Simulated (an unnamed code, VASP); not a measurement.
One calculation of CeO2, two programs

Contents of INCAR:

```
ALGO = Normal
EDIFF = 1E-6
ENCUT = 520
GGA = PE
ISIF = 2
ISMEAR = 0
LASPH = T
LCHARG = T
LELF = T
LREAL = F
LVHAR = T
LWAVE = F
NBANDS = 19
NELM = 60
PREC = Accurate
SIGMA = 0.02
```

The input KPOINTS:

```
k-points
0
Gamma
  8 8 8
```

File POSCAR:

```
CeO2
1.0
    0.0000000000      2.7857294313      2.7857294313
    2.7857294313      0.0000000000      2.7857294313
    2.7857294313      2.7857294313      0.0000000000
Ce O
1 2
Direct
    0.0000000000      0.0000000000      0.0000000000
    0.2500000000      0.2500000000      0.2500000000
    0.7500000000      0.7500000000      0.7500000000
```

Input for the unnamed code:

```yaml
crystal:
  lattice:
    - [0.0, 2.7857294313, 2.7857294313]
    - [2.7857294313, 0.0, 2.7857294313]
    - [2.7857294313, 2.7857294313, 0.0]
  atoms:
    - { symbol: Ce, position: [0.0, 0.0, 0.0] }
    - { symbol: O, position: [0.25, 0.25, 0.25] }
    - { symbol: O, position: [0.75, 0.75, 0.75] }
basis: {}
kpoints:
  mp_grid: { grid: [8, 8, 8] }
hamiltonian:
  xc: pbe
  pseudopotentials: { kind: all_electron, lapw: {} }
scf:
  occupations: { method: gaussian, width: 0.02 }
output:
  forces: true
  stress: true
  eigenvalues: true
```

Alike in both runs: task single point; functional PBE; k mesh 8 × 8 × 8; occupations gaussian, width 0.02 eV; no spin polarisation.

```csv
,VASP,unnamed code
version,VASP 6.6.1,unnamed code
potentials or method,"VASP PAW PBE potentials, release 64 (Ce, O), cutoff 520 eV","scalar-relativistic, all-electron LAPW"
```

|  | VASP | unnamed code | unnamed code less VASP |
| --- | --- | --- | --- |
| gap on the k mesh at the Fermi level (eV) | 1.70 | 1.75 | +0.051 |
| least direct gap on the mesh (eV) | 1.79 | 1.84 | +0.052 |
| pressure (GPa) | -8.8 | -8.9 | -0.16 |

The unnamed code ran all-electron here, and VASP with PAW potentials.

Neither program's run includes spin-orbit coupling.

Time and hardware:

- unnamed code: 25 s of wall time on 1 thread of an AMD EPYC 7R43 (Zen 3), started by `dft run input.yaml --threads 1 --pin off --max-ram 3072MiB --backend cpu --events-out ev --progress --plain --runs-dir out`.

Each run was timed once on a shared host, so it is rough. A run may also have computed things that aren't shown. The unnamed code was a development build.
